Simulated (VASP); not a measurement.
# Be (P6_3/mmc) in VASP: further runs, part 2 of 2

VASP 6.6.1. Earlier steps stand in the parts before.

## Step 3: Single point, BLYP (8.25 Å³/atom)

This run uses another cell than the first one, of 8.25 Å³/atom.

The input, INCAR:

```
SYSTEM = Be
AGGAC = 1.0
AGGAX = 1.0
ALDAC = 0.0
ALDAX = 1.0
ALGO = Normal
EDIFF = 1E-7
ENCUT = 520
GGA = B5
ISIF = 2
ISMEAR = -1
LASPH = .TRUE.
LCHARG = .FALSE.
LREAL = .FALSE.
LWAVE = .FALSE.
NBANDS = 9
NELM = 60
PREC = Accurate
SIGMA = 0.1
```

The input, KPOINTS:

```
k-points
0
G
  26 26 15
  0 0 0
```

The input, POSCAR:

```
Be
1.0
    2.3019853212      0.0000000000      0.0000000000
   -1.1509926606      1.9935777672      0.0000000000
    0.0000000000      0.0000000000      3.5943186784
Be
2
Direct
    0.3333333333      0.6666666667      0.2500000000
    0.6666666667      0.3333333333      0.7500000000
```

Potentials or basis: VASP PAW PBE potentials, release 64 (Be).

Launch:

```
$ cat potpaw_PBE.64/Be/POTCAR > POTCAR
$ mpirun -np 1 vasp_std > vasp.out
```

OUTCAR:

```text
SYSTEM = Be
   EDIFF = 1E-7
   ENCUT = 520
   GGA = B5
   ISIF = 2
   ISMEAR = -1
   LASPH = .TRUE.
   LREAL = .FALSE.
   NELM = 60
   PREC = Accurate

 ion  position               nearest neighbor table
   1  0.333  0.667  0.250-   2 2.24   2 2.24   2 2.24   2 2.24   2 2.24   2 2.24
   2  0.667  0.333  0.750-   1 2.24   1 2.24   1 2.24   1 2.24   1 2.24   1 2.24

  LATTYP: Found a hexagonal cell.
 ALAT       =     2.3019853212
 C/A-ratio  =     1.5613994778

  Lattice vectors:

 A1 = (   2.3019853212,   0.0000000000,   0.0000000000)
 A2 = (  -1.1509926606,   1.9935777672,   0.0000000000)
 A3 = (   0.0000000000,   0.0000000000,   3.5943186784)

Analysis of symmetry for initial positions (statically):
=====================================================================
 Subroutine PRICEL returns:
 Original cell was already a primitive cell.

 Routine SETGRP: Setting up the symmetry group for a
 hexagonal supercell.

 Subroutine GETGRP returns: Found 24 space group operations
 (whereof 12 operations were pure point group operations)
 out of a pool of 24 trial point group operations.

The static configuration has the point symmetry D_3d.
 The point group associated with its full space group is D_6h.

[... 163 lines left out ...]
 val. band max:        7.0857661921   @ k =   0.2692   0.1154   0.0000
 cond. band min:       7.1829508453   @ k =   0.3462  -0.0000   0.0000
 fundamental gap:      0.0971846532
 Fermi energy:         7.1780910073

 k-point     1 :       0.0000    0.0000    0.0000
  band No.  band energies     occupation
      1      -3.9173      2.00000
      2       2.9154      2.00000
      3       8.2876      0.00003
      4      22.1533      0.00000
      5      22.1533      0.00000
      6      25.0157      0.00000
      7      25.0157      0.00000
      8      27.1211      0.00000
      9      33.6743      0.00000
[... 265 lines left out ...]
 k-point    24 :       0.3846    0.0385    0.0000
  band No.  band energies     occupation
      1       0.6411      2.00000
      2       5.9751      1.99999
      3       8.6799      0.00000
      4      13.1393      0.00000
      5      15.8402      0.00000
      6      16.0865      0.00000
      7      18.6843      0.00000
      8      23.4176      0.00000
      9      26.1401      0.00000

 [... further k-points ...]
[... 5 lines left out ...]
  --------------------------------------------------------------------------------------
  -------------------------------------------------------------------------------------
  Total       -0.4555540     -0.4555540     -0.4378946      0.0000000      0.0000000      0.0000000
  in kB      -44.2484559    -44.2484559    -42.5331824      0.0000000      0.0000000      0.0000000
  external PRESSURE =     -43.6766980 kB  Pullay stress =       0.0000000 kB

 VOLUME and BASIS-vectors are now :
 -----------------------------------------------------------------------------
  energy-cutoff  :      520.00
  volume of cell :       16.49
      direct lattice vectors                 reciprocal lattice vectors
     2.301985321  0.000000000  0.000000000     0.434407635  0.250805365  0.000000000
    -1.150992661  1.993577767  0.000000000     0.000000000  0.501610730  0.000000000
     0.000000000  0.000000000  3.594318678     0.000000000  0.000000000  0.278216844

 POSITION                                       TOTAL-FORCE (eV/Angst)
 -----------------------------------------------------------------------------------
     -0.00000      1.32905      0.89858         0.000000     -0.000000      0.000000
      1.15099      0.66453      2.69574        -0.000000      0.000000      0.000000
 -----------------------------------------------------------------------------------
    total drift:                                0.000000     -0.000000      0.000000

  FREE ENERGIE OF THE ION-ELECTRON SYSTEM (eV)
  ---------------------------------------------------
  free  energy   TOTEN  =        -6.2137362517 eV

  energy  without entropy=       -6.2104559988  energy(sigma->0) =       -6.21209613
```

OSZICAR:

```text
N       E                     dE             d eps       ncg     rms          rms(c)
DAV:   1    -0.147775644179E+01   -0.14778E+01   -0.17344E+03 10144   0.361E+02
DAV:   2    -0.622354621295E+01   -0.47458E+01   -0.46109E+01 15219   0.539E+01
DAV:   3    -0.628033994660E+01   -0.56794E-01   -0.56587E-01 11292   0.393E+00
DAV:   4    -0.628043532541E+01   -0.95379E-04   -0.95373E-04 12443   0.167E-01
DAV:   5    -0.628043538247E+01   -0.57066E-07   -0.56926E-07 11156   0.404E-03    0.117E+00
DAV:   6    -0.623129198900E+01    0.49143E-01   -0.66585E-03 12529   0.620E-01    0.726E-01
DAV:   7    -0.621386299235E+01    0.17429E-01   -0.11944E-02 12515   0.844E-01    0.622E-02
DAV:   8    -0.621375949029E+01    0.10350E-03   -0.76125E-05 11547   0.790E-02    0.251E-02
DAV:   9    -0.621373849073E+01    0.21000E-04   -0.11695E-05 10868   0.360E-02    0.221E-03
DAV:  10    -0.621373635264E+01    0.21381E-05   -0.39155E-07 11265   0.660E-03    0.187E-04
DAV:  11    -0.621373622159E+01    0.13106E-06   -0.40377E-09  6532   0.662E-04    0.722E-05
DAV:  12    -0.621373625172E+01   -0.30137E-07   -0.14010E-09  5644   0.378E-04
   1 F= -.62137363E+01 E0= -.62120961E+01  d E =-.328025E-02
```

Run time: 62 s. Hardware: 1 thread of Intel Xeon 8481C, shared host; peak memory 0.18 GiB.

What came out:

- Free energy: -6.2137 eV
- Pressure: -4.4 GPa
- Band gap on the k mesh: zero (bands 2 and 3 overlap by 1.67 eV)

Stress tensor (GPa, compression positive):
```
-4.42  0.00  0.00
 0.00 -4.42  0.00
 0.00  0.00 -4.25
```

Caveat: the cell stands under tension; the PAW data sets were made with another functional, which shifts forces and pressure a little.

## Step 4: Single point, BLYP (8.56 Å³/atom)

This run uses another cell than the first one, of 8.56 Å³/atom.

The input, INCAR:

```
PREC     = Accurate       # precision mode
ENCUT    = 520            # plane-wave cutoff, eV
EDIFF    = 1E-6           # SCF threshold, eV
ISMEAR   = -1             # smearing method
SIGMA    = 0.1            # smearing width, eV
LREAL    = F              # projectors in reciprocal space
LASPH    = T              # aspherical terms in the spheres
NELM     = 80             # most SCF steps
ALGO     = Normal         # electronic algorithm
ISIF     = 2              # what is computed and relaxed
LWAVE    = F              # write WAVECAR
LCHARG   = F              # write CHGCAR
GGA      = B5             # functional
ALDAX    = 1.0          
AGGAX    = 1.0          
AGGAC    = 1.0          
ALDAC    = 0.0          
NBANDS   = 9              # bands
```

The input, KPOINTS:

```
Automatic mesh
0
Gamma
  26 26 15
```

The input, POSCAR:

```
Be
1.0
    2.3311274695      0.0000000000      0.0000000000
   -1.1655637348      2.0188156081      0.0000000000
    0.0000000000      0.0000000000      3.6398212137
Be
2
Direct
    0.3333333333      0.6666666667      0.2500000000
    0.6666666667      0.3333333333      0.7500000000
```

Launch:

```
$ cat potpaw_PBE.64/Be/POTCAR > POTCAR
$ mpirun -np 1 vasp_std > vasp.out
```

Run time: 58 s. Hardware: 1 thread of Intel Xeon 8481C, shared host; peak memory 0.18 GiB.

Results (log left out):

- Free energy: -6.1889 eV
- Pressure: -8.1 GPa
- Band gap on the k mesh: zero (bands 2 and 3 overlap by 1.64 eV)

Stress tensor (GPa, compression positive):
```
-7.92  0.00  0.00
 0.00 -7.92  0.00
 0.00  0.00 -8.45
```

Levels at points of the mesh, in eV from the Fermi level:
```csv
k point,band 1,band 2,band 3,band 4,band 5,band 6,band 7
"(0.00, 0.00, 0.00)",-10.90,-4.14,0.98,14.51,14.51,17.30,17.30
"(0.50, 0.00, 0.00)",-4.73,-3.19,3.30,6.24,6.29,8.54,9.45
```

Caveat: the cell stands under tension; the PAW data sets were made with another functional, which shifts forces and pressure a little.

## Step 5: Single point, BLYP

This run uses another cell than the first one, of 7.93 Å³/atom.

The input, INCAR:

```
SYSTEM = Be
PREC = Accurate
ENCUT = 520
EDIFF = 1E-7
ISMEAR = -1
SIGMA = 0.1
LREAL = .False.
LASPH = .True.
NELM = 60
ALGO = Normal
ISIF = 2
LWAVE = .False.
LCHARG = .False.
GGA = B5
ALDAX = 1.0
AGGAX = 1.0
AGGAC = 1.0
ALDAC = 0.0
NBANDS = 9
```

The input, KPOINTS:

```
regular mesh
0
Gamma
  26 26 15
  0 0 0
```

The input, POSCAR:

```
Be
1.0
    2.2720860237      0.0000000000      0.0000000000
   -1.1360430119      1.9676842161      0.0000000000
    0.0000000000      0.0000000000      3.5476339309
Be
2
Direct
    0.3333333333      0.6666666667      0.2500000000
    0.6666666667      0.3333333333      0.7500000000
```

Launch:

```
$ cat potpaw_PBE.64/Be/POTCAR > POTCAR
$ mpirun -np 1 vasp_std > vasp.out
```

It took 71 s on 1 thread of Intel Xeon (Emerald Rapids), shared host; peak memory 0.18 GiB.

It converged, with:

* Free energy: -6.2225 eV
* Pressure: 0.1 GPa
* Band gap on the k mesh: zero (bands 2 and 3 overlap by 1.71 eV)

Stress tensor (GPa, compression positive):
```
-0.26  0.00  0.00
 0.00 -0.26  0.00
 0.00  0.00  0.72
```

Levels at points of the mesh, in eV from the Fermi level:
```
           k point  band 1  band 2  band 3  band 4  band 5  band 6
(0.00, 0.00, 0.00)  -11.30   -4.39    1.25   15.47   15.47   18.41
(0.50, 0.00, 0.00)   -4.99   -3.25    3.51    6.53    6.82    9.08
```

Caveat: the PAW data sets were made with another functional, which shifts forces and pressure a little.

## Step 6: Single point, BLYP (7.93 Å³/atom)

This run uses another cell than the first one, of 7.93 Å³/atom.

The input, INCAR:

```
PREC = Accurate
ENCUT = 520
EDIFF = 1E-6
ISMEAR = -1
SIGMA = 0.1
LREAL = F
LASPH = T
NELM = 60
ALGO = Normal
ISIF = 2
LWAVE = F
LCHARG = F
GGA = B5
ALDAX = 1.0
AGGAX = 1.0
AGGAC = 1.0
ALDAC = 0.0
NBANDS = 9
```

The input, KPOINTS:

```
regular mesh
0
Gamma
  26 26 15
```

POSCAR is that of step 5.

Potentials or basis: VASP PAW PBE potentials, release 64 (Be).

Launch:

```
$ cat potpaw_PBE.64/Be/POTCAR > POTCAR
$ mpirun -np 1 vasp_std > vasp.out
```

Wall time 62 s (1 thread of Intel Xeon 8481C, shared host); peak memory 0.18 GiB.

It converged, with:

```
Free energy            : -6.2225 eV
Pressure               : 0.1 GPa
Band gap on the k mesh : zero (bands 2 and 3 overlap by 1.71 eV)
```

Stress tensor (GPa, compression positive):
```
-0.26  0.00  0.00
 0.00 -0.26  0.00
 0.00  0.00  0.72
```

Levels at points of the mesh, in eV from the Fermi level:
```csv
k point,band 1,band 2,band 3,band 4,band 5,band 6,band 7
"(0.00, 0.00, 0.00)",-11.30,-4.39,1.25,15.47,15.47,18.41,18.41
"(0.50, 0.00, 0.00)",-4.99,-3.25,3.51,6.53,6.82,9.08,10.11
```

Caveat: the PAW data sets were made with another functional, which shifts forces and pressure a little.

## Step 7: Summary

```tsv
cell	gap on the mesh (eV)	pressure (GPa)
a = 2.360, b = 2.360, c = 3.684 Å, angles 90.0, 90.0, 120.0°, 2 atoms	none	-11.2
a = 2.302, b = 2.302, c = 3.594 Å, angles 90.0, 90.0, 120.0°, 2 atoms	none	-4.4
a = 2.331, b = 2.331, c = 3.640 Å, angles 90.0, 90.0, 120.0°, 2 atoms	none	-8.1
a = 2.272, b = 2.272, c = 3.548 Å, angles 90.0, 90.0, 120.0°, 2 atoms	none	0.1
```

Alike in all rows: task single point; level BLYP; potentials or basis VASP PAW PBE potentials, release 64 (Be); no spin polarisation; k mesh 26 × 26 × 15; cutoff (eV) 520; smearing fermi-dirac 0.1 eV.

Caveats: the PAW data sets were made with another functional, which shifts forces and pressure a little; the cell stands under tension (at least some runs).

Absolute energies hang on the potentials; compare differences alone.

The gap in the log of VASP goes by the Fermi energy; the results here count the filled bands.